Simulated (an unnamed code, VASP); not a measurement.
## SiO2 in VASP and in the unnamed code

```
CELL_PARAMETERS angstrom
-4.45849 4.45849 4.45849
4.45849 -4.45849 4.45849
4.45849 4.45849 -4.45849
ATOMIC_POSITIONS crystal
Si 0.50000 0.75000 0.25000
Si 0.75000 0.50000 0.25000
Si 0.25000 0.75000 0.50000
Si 0.25000 0.50000 0.75000
Si 0.50000 0.25000 0.75000
Si 0.75000 0.25000 0.50000
O 0.66733 0.37394 0.00000
O 0.29338 0.62606 0.62606
O 0.66733 0.00000 0.37394
O 0.37394 0.66733 0.00000
O 0.00000 0.66733 0.37394
O 0.62606 0.29338 0.62606
O 0.62606 0.62606 0.29338
O 0.00000 0.37394 0.66733
O 0.37394 0.00000 0.66733
O 0.33267 0.33267 0.70662
O 0.70662 0.33267 0.33267
O 0.33267 0.70662 0.33267
```

Alike in both runs: functional r2SCAN; k mesh 4 × 4 × 4; occupations fermi-dirac, width 0.01 eV; no spin polarisation.

The unnamed code relaxed the structure, and its values are those at the end. VASP's run is a single point on that final structure, the one shown.

```csv
,VASP,unnamed code
version,VASP 6.6.1,unnamed code
potentials or method,"VASP PAW PBE potentials, release 64 (Si, O)","plane-wave PAW, scalar-relativistic"
plane-wave cutoff (eV),520,500
valence electrons in the cell,96,96
```

```csv
,VASP,unnamed code,unnamed code less VASP
gap on the k mesh at the Fermi level (eV),6.35,6.35,+0.006
pressure (GPa),-0.8,-0.8,-0.08
```

VASP's potentials were made for PBE, not for r2SCAN. The functional is the same, so the differences come from potentials, cutoffs and numerics. The unnamed code's warnings: stress scf threshold loose, xc potential rough in thin density.

Time and hardware:

|  | VASP | unnamed code |
| --- | --- | --- |
| wall time | not given | 54 s |
| run on | 1 core | 4 threads |
| processor | Intel Xeon 6975P-C (Granite Rapids) | Arm Neoverse V1 |
| launch command | `mpirun -np 1 vasp_std > vasp.out` | `dft run input.yaml --threads 4 --pin off --max-ram 8192MiB --backend cpu --events-out ev --progress --plain --runs-dir out` |

Each time is that of a single run on a shared host, so it is rough. The unnamed code's time covers its whole relaxation, of 5 steps. The unnamed code was a development build. These times show the scale of the cost.
